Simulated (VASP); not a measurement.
# Ge3Pd (Pm-3m) in VASP: relaxation of cell and atoms with PBEsol

Aim: the relaxation of cell and atoms of Ge3Pd with PBEsol.

Program: VASP 6.6.1. These are calculated values, not measurements. Logs are shortened: lines on timing, memory, paths and dates and some standing lists are left out, and cuts for length are marked.

## (1) The cell of the first run

Symmetry: Pm-3m, No. 221, cubic system. The conventional cell has a = 4.520 Å, b = 4.520 Å, c = 4.520 Å, α = 90.00°, β = 90.00°, γ = 90.00°. Pd (site symmetry m-3m) has 6 Ge at 2.26 Å within 3.0 Å. Within 3.0 Å of Ge (site symmetry 4/mmm) lie 2 Pd at 2.26 Å.

## (2) Relaxation of cell and atoms, PBEsol

Contents of INCAR:

```
SYSTEM = Ge3Pd
  ALGO = Normal
  EDIFF = 1E-7
  EDIFFG = -0.03
  ENCUT = 500
  GGA = PS
  GGA_COMPAT = .FALSE.
  IBRION = 2
  ISIF = 3
  ISMEAR = -1
  LASPH = .TRUE.
  LCHARG = .FALSE.
  LREAL = .FALSE.
  LWAVE = .FALSE.
  NELM = 120
  NELMIN = 4
  NSW = 80
  PREC = Accurate
  SIGMA = 0.1
```

Contents of KPOINTS:

```
k-points
0
G
  10 10 10
  0 0 0
```

Contents of POSCAR:

```
Ge3Pd
1.0
    4.5200000000      0.0000000000      0.0000000000
    0.0000000000      4.5200000000      0.0000000000
    0.0000000000      0.0000000000      4.5200000000
Pd Ge
1 3
Direct
    0.0000000000      0.0000000000      0.0000000000
    0.5000000000      0.0000000000      0.0000000000
    0.0000000000      0.0000000000      0.5000000000
    0.0000000000      0.5000000000      0.0000000000
```

Potentials or basis: VASP PAW PBE potentials, release 64 (Pd, Ge_d).

On the command line:

```sh
$ cat potpaw_PBE.64/Pd/POTCAR potpaw_PBE.64/Ge_d/POTCAR > POTCAR
$ mpirun -np 1 vasp_std > vasp.out
```

OUTCAR:

```text
SYSTEM = Ge3Pd
   EDIFF = 1E-7
   EDIFFG = -0.03
   ENCUT = 500
   GGA = PS
   IBRION = 2
   ISIF = 3
   ISMEAR = -1
   LASPH = .TRUE.
   LREAL = .FALSE.
   NELM = 120
   NELMIN = 4
   NSW = 80
   PREC = Accurate

 ion  position               nearest neighbor table
   1  0.000  0.000  0.000-   2 2.26   3 2.26   4 2.26   3 2.26   4 2.26   2 2.26
   2  0.500  0.000  0.000-   1 2.26   1 2.26
   3  0.000  0.000  0.500-   1 2.26   1 2.26
   4  0.000  0.500  0.000-   1 2.26   1 2.26

  LATTYP: Found a simple cubic cell.
 ALAT       =     4.5200000000

  Lattice vectors:

 A1 = (   4.5200000000,   0.0000000000,   0.0000000000)
 A2 = (   0.0000000000,   4.5200000000,   0.0000000000)
 A3 = (   0.0000000000,   0.0000000000,   4.5200000000)

Analysis of symmetry for initial positions (statically):
=====================================================================
 Subroutine PRICEL returns:
 Original cell was already a primitive cell.

 Routine SETGRP: Setting up the symmetry group for a
 simple cubic supercell.

 Subroutine GETGRP returns: Found 48 space group operations
 (whereof 48 operations were pure point group operations)
 out of a pool of 48 trial point group operations.

The static configuration has the point symmetry O_h .

Analysis of symmetry for dynamics (positions and initial velocities):
=====================================================================
 Subroutine PRICEL returns:
 Original cell was already a primitive cell.

 Routine SETGRP: Setting up the symmetry group for a
 simple cubic supercell.

 Subroutine GETGRP returns: Found 48 space group operations
 (whereof 48 operations were pure point group operations)
 out of a pool of 48 trial point group operations.

The dynamic configuration has the point symmetry O_h .

 Subroutine INISYM returns: Found 48 space group operations
 (whereof 48 operations are pure point group operations),
 and found     1 'primitive' translations

----------------------------------------------------------------------------------------

                                     Primitive cell

  volume of cell :      92.3454

  direct lattice vectors                    reciprocal lattice vectors
     4.520000000  0.000000000  0.000000000     0.221238938  0.000000000  0.000000000
     0.000000000  4.520000000  0.000000000     0.000000000  0.221238938  0.000000000
     0.000000000  0.000000000  4.520000000     0.000000000  0.000000000  0.221238938

  length of vectors
     4.520000000  4.520000000  4.520000000     0.221238938  0.221238938  0.221238938

  position of ions in fractional coordinates (direct lattice)
     0.000000000  0.000000000  0.000000000
     0.500000000  0.000000000  0.000000000
     0.000000000  0.000000000  0.500000000
     0.000000000  0.500000000  0.000000000

  ion indices of the primitive-cell ions
   primitive index   ion index
                 1           1
                 2           2
                 3           3
                 4           4

----------------------------------------------------------------------------------------

 KPOINTS: k-points

Automatic generation of k-mesh.
 Grid dimensions read from file:
 generate k-points for:   10   10   10

 Generating k-lattice:

  Cartesian coordinates                     Fractional coordinates (reciprocal lattice)
     0.022123894  0.000000000  0.000000000     0.100000000  0.000000000  0.000000000
     0.000000000  0.022123894  0.000000000     0.000000000  0.100000000  0.000000000
     0.000000000  0.000000000  0.022123894     0.000000000  0.000000000  0.100000000

  Length of vectors
     0.022123894  0.022123894  0.022123894

  Shift w.r.t. Gamma in fractional coordinates (k-lattice)
     0.000000000  0.000000000  0.000000000

 Subroutine IBZKPT returns following result:
 ===========================================

 Found     56 irreducible k-points:

 Following reciprocal coordinates:
            Coordinates               Weight
  0.000000  0.000000  0.000000      1.000000
  0.100000  0.000000  0.000000      6.000000
  0.200000  0.000000  0.000000      6.000000
  0.300000  0.000000  0.000000      6.000000
  0.400000  0.000000  0.000000      6.000000
  0.500000  0.000000  0.000000      3.000000
[... 16 lines left out ...]
  0.200000  0.100000  0.100000     24.000000
  0.300000  0.100000  0.100000     24.000000
 [... further k-points ...]
   k-points           NKPTS =     56   k-points in BZ     NKDIM =     56   number of bands    NBANDS=     31
   number of dos      NEDOS =    301   number of ions     NIONS =      4
   total plane-waves  NPLWV =  46656
   dimension x,y,z NGX =    36 NGY =   36 NGZ =   36
   dimension x,y,z NGXF=    72 NGYF=   72 NGZF=   72
   ions per type =               1   3
   NGX,Y,Z   is equivalent  to a cutoff of  13.24, 13.24, 13.24 a.u.
   NGXF,Y,Z  is equivalent  to a cutoff of  26.48, 26.48, 26.48 a.u.
 SYSTEM =  Ge3Pd
   PREC   = accura    normal or accurate (medium, high low for compatibility)
   ISTART =      0    job   : 0-new  1-cont  2-samecut
   ICHARG =      2    charge: 1-file 2-atom 10-const
   ISPIN  =      1    spin polarized calculation?
   LNONCOLLINEAR =      F non collinear calculations
   LSORBIT =      F    spin-orbit coupling
   LASPH  =      T    aspherical Exc in radial PAW
   ENCUT  =  500.0 eV  36.75 Ry    6.06 a.u.   8.24  8.24  8.24*2*pi/ulx,y,z
   NELM   =    120;   NELMIN=  4; NELMDL= -5     # of ELM steps
   EDIFF  = 0.1E-06   stopping-criterion for ELM
   LREAL  =      F    real-space projection
   EDIFFG = -.3E-01   stopping-criterion for IOM
   NSW    =     80    number of steps for IOM
   IBRION =      2    ionic relax: 0-MD 1-quasi-New 2-CG
   NFREE  =      1    steps in history (QN), initial steepest desc. (CG)
   ISIF   =      3    stress and relaxation
   ISYM   =      2    0-nonsym 1-usesym 2-fastsym
   POTIM  = 0.5000    time-step for ionic-motion
   TEBEG  =    0.0;   TEEND  =   0.0 temperature during run
   PSTRESS=    0.0 pullay stress
   NELECT =      52.0000    total number of electrons
   NUPDOWN=      -1.0000    fix difference up-down
   EMIN   =  10.00;   EMAX   =-10.00  energy-range for DOS
   EFERMI =   0.00;   METHOD = LEGACY
   ISMEAR =    -1;   SIGMA  =   0.10  broadening in eV -4-tet -1-fermi 0-gaus
   EFERMI_NEDOS =   21; number of points for ismear=-14 and -15
   IALGO  =     38    algorithm
   IMIX   =      4    mixing-type and parameters
     AMIX     =   0.40;   BMIX     =  1.00
     AMIX_MAG =   1.60;   BMIX_MAG =  1.00
  volume/ion in A,a.u.               =      23.09       155.79
  Fermi-wavevector in a.u.,A,eV,Ry     =   1.351878  2.554679 24.865657  1.827574
  Thomas-Fermi vector in A             =   2.479263
   LORBIT       =      0    0 simple, 1 ext, 2 COOP (PROOUT), +10 PAW based schemes
   GGA     = PS    functional components
   LHFCALC =     F    Hartree Fock is set to
   AEXX    =    0.0000 exact exchange contribution
   IVDW    =     0    specifies the selected vdW correction
   LEPSILON=     F    determine dielectric tensor
   LRPA    =     F    only Hartree local field effects (RPA)
 conjugate gradient relaxation of ions
 non-spin polarized calculation
  energy-cutoff  :      500.00
  volume of cell :       92.35
 maximum number of plane-waves:      2367
 NGX is ok and might be reduce to    36

--------------------------------------- Ionic step        1  -------------------------------------------

 number of electron      51.9999964 magnetization

 Free energy of the ion-electron system (eV)
  ---------------------------------------------------
  ext. energy  EPLUGINS =         0.00000000
  ---------------------------------------------------
  free energy    TOTEN  =       -17.07986792 eV

  energy without entropy =      -16.96619574  energy(sigma->0) =      -17.02303183

 E-fermi :   5.0506     XC(G=0): -10.0713

 val. band max:        5.0463782747   @ k =   0.4000   0.4000   0.0000
 cond. band min:       5.0674941543   @ k =   0.5000   0.5000   0.1000
 fundamental gap:      0.0211158796
 Fermi energy:         5.0506232538

 k-point     1 :       0.0000    0.0000    0.0000
  band No.  band energies     occupation
      1     -20.1891      2.00000
      2     -20.1785      2.00000
      3     -20.1785      2.00000
      4     -20.1523      2.00000
      5     -20.1523      2.00000
      6     -20.1523      2.00000
[... 23 lines left out ...]
     30       7.3128      0.00000
     31       8.5771      0.00000

 k-point     2 :       0.1000    0.0000    0.0000
  band No.  band energies     occupation
      1     -20.1877      2.00000
      2     -20.1785      2.00000
      3     -20.1750      2.00000
      4     -20.1519      2.00000
      5     -20.1498      2.00000
      6     -20.1498      2.00000
[... 816 lines left out ...]
  FORCE on cell =-STRESS in cart. coord.  units (eV):
  Direction    XX          YY          ZZ          XY          YZ          ZX
  --------------------------------------------------------------------------------------
  -------------------------------------------------------------------------------------
  Total       -5.3231609     -5.3231609     -5.3231609      0.0000000      0.0000000      0.0000000
  in kB      -64.0356202    -64.0356202    -64.0356202      0.0000000      0.0000000      0.0000000
  external PRESSURE =     -64.0356202 kB  Pullay stress =       0.0000000 kB

 VOLUME and BASIS-vectors are now :
 -----------------------------------------------------------------------------
  energy-cutoff  :      500.00
  volume of cell :      133.19
      direct lattice vectors                 reciprocal lattice vectors
     5.106847075  0.000000000 -0.000000000     0.195815537  0.000000000  0.000000000
     0.000000000  5.106847075  0.000000000     0.000000000  0.195815537  0.000000000
    -0.000000000  0.000000000  5.106847075     0.000000000  0.000000000  0.195815537

 POSITION                                       TOTAL-FORCE (eV/Angst)
 -----------------------------------------------------------------------------------
      0.00000      0.00000      0.00000         0.000000      0.000000      0.000000
      2.55342      0.00000     -0.00000         0.000000      0.000000      0.000000
     -0.00000      0.00000      2.55342        -0.000000      0.000000      0.000000
      0.00000      2.55342      0.00000         0.000000      0.000000      0.000000
 -----------------------------------------------------------------------------------
    total drift:                                0.000000      0.000000     -0.000000

  FREE ENERGIE OF THE ION-ELECTRON SYSTEM (eV)
  ---------------------------------------------------
  free  energy   TOTEN  =       -17.6272950762 eV

  energy  without entropy=      -17.4894150844  energy(sigma->0) =      -17.55835508

--------------------------------------- Ionic step        3  -------------------------------------------

 number of electron      51.9999884 magnetization

 Free energy of the ion-electron system (eV)
  ---------------------------------------------------
  ext. energy  EPLUGINS =         0.00000000
  ---------------------------------------------------
  free energy    TOTEN  =       -18.09013679 eV

  energy without entropy =      -17.96231017  energy(sigma->0) =      -18.02622348

 E-fermi :   3.2135     XC(G=0):  -9.1267

 val. band max:        3.2125217865   @ k =   0.5000   0.5000   0.0000
 cond. band min:       3.2275847147   @ k =   0.5000   0.3000   0.1000
 fundamental gap:      0.0150629283
 Fermi energy:         3.2135054706

 k-point     1 :       0.0000    0.0000    0.0000
  band No.  band energies     occupation
      1     -21.8160      2.00000
      2     -21.8160      2.00000
      3     -21.8087      2.00000
      4     -21.8087      2.00000
      5     -21.8087      2.00000
      6     -21.7960      2.00000
[... 23 lines left out ...]
     30       5.5616      0.00000
     31       6.1608      0.00000

 k-point     2 :       0.1000    0.0000    0.0000
  band No.  band energies     occupation
      1     -21.8160      2.00000
      2     -21.8156      2.00000
      3     -21.8088      2.00000
      4     -21.8088      2.00000
      5     -21.8087      2.00000
      6     -21.7965      2.00000
[... 780 lines left out ...]
  --------------------------------------------------------------------------------------
  -------------------------------------------------------------------------------------
  Total       -0.0602001     -0.0602001     -0.0602001     -0.0000000     -0.0000000      0.0000000
  in kB       -0.8499788     -0.8499788     -0.8499788     -0.0000000     -0.0000000      0.0000000
  external PRESSURE =      -0.8499788 kB  Pullay stress =       0.0000000 kB

 VOLUME and BASIS-vectors are now :
 -----------------------------------------------------------------------------
  energy-cutoff  :      500.00
  volume of cell :      113.47
      direct lattice vectors                 reciprocal lattice vectors
     4.841350116  0.000000000 -0.000000000     0.206553952  0.000000000  0.000000000
     0.000000000  4.841350116  0.000000000     0.000000000  0.206553952  0.000000000
    -0.000000000  0.000000000  4.841350116     0.000000000  0.000000000  0.206553952

 POSITION                                       TOTAL-FORCE (eV/Angst)
 -----------------------------------------------------------------------------------
      0.00000      0.00000      0.00000         0.000000      0.000000      0.000000
      2.42068      0.00000     -0.00000         0.000000      0.000000      0.000000
     -0.00000      0.00000      2.42068        -0.000000      0.000000      0.000000
      0.00000      2.42068      0.00000         0.000000      0.000000      0.000000
 -----------------------------------------------------------------------------------
    total drift:                                0.000000      0.000000     -0.000000

  FREE ENERGIE OF THE ION-ELECTRON SYSTEM (eV)
  ---------------------------------------------------
  free  energy   TOTEN  =       -18.0901367885 eV

  energy  without entropy=      -17.9623101673  energy(sigma->0) =      -18.02622348

 reached required accuracy - stopping structural energy minimisation
```

It took 7.2 min on 1 thread of Oxide Virtual Turin-like, shared host; peak memory 0.26 GiB.

Results:

| Property | Result |
| --- | --- |
| Free energy | -18.0901 eV |
| Relaxed volume | 28.37 Å³/atom |
| Relaxed cell | a = 4.841 Å, b = 4.841 Å, c = 4.841 Å, α = 90.00°, β = 90.00°, γ = 90.00° |
| Space group after relaxing (to 0.1 Å) | Pm-3m (No. 221) |
| Energy gained by relaxing | 252.6 meV/atom |
| Ionic steps | 3 |
| Pressure after relaxing | -0.1 GPa |
| Band gap on the k mesh | zero (bands 26 and 27 overlap by 0.90 eV) |

Step by step:
```
step  energy change (eV)  largest force (eV/Å)  pressure (GPa)  volume (Å³)
   1              0.0000                0.0000           18.68        92.35
   2             -0.5474                0.0000           -6.40       133.19
   3             -1.0103                0.0000           -0.08       113.47
```

Final structure:
```
CELL_PARAMETERS angstrom
4.84135 0.00000 0.00000
0.00000 4.84135 0.00000
0.00000 0.00000 4.84135
ATOMIC_POSITIONS crystal
Pd 0.00000 0.00000 0.00000
Ge 0.50000 0.00000 0.00000
Ge 0.00000 0.00000 0.50000
Ge 0.00000 0.50000 0.00000
```

Caveat: the volume moved by over 15 % at a fixed basis, so the end points are rough; the PAW data sets were made with another functional, which shifts forces and pressure a little.
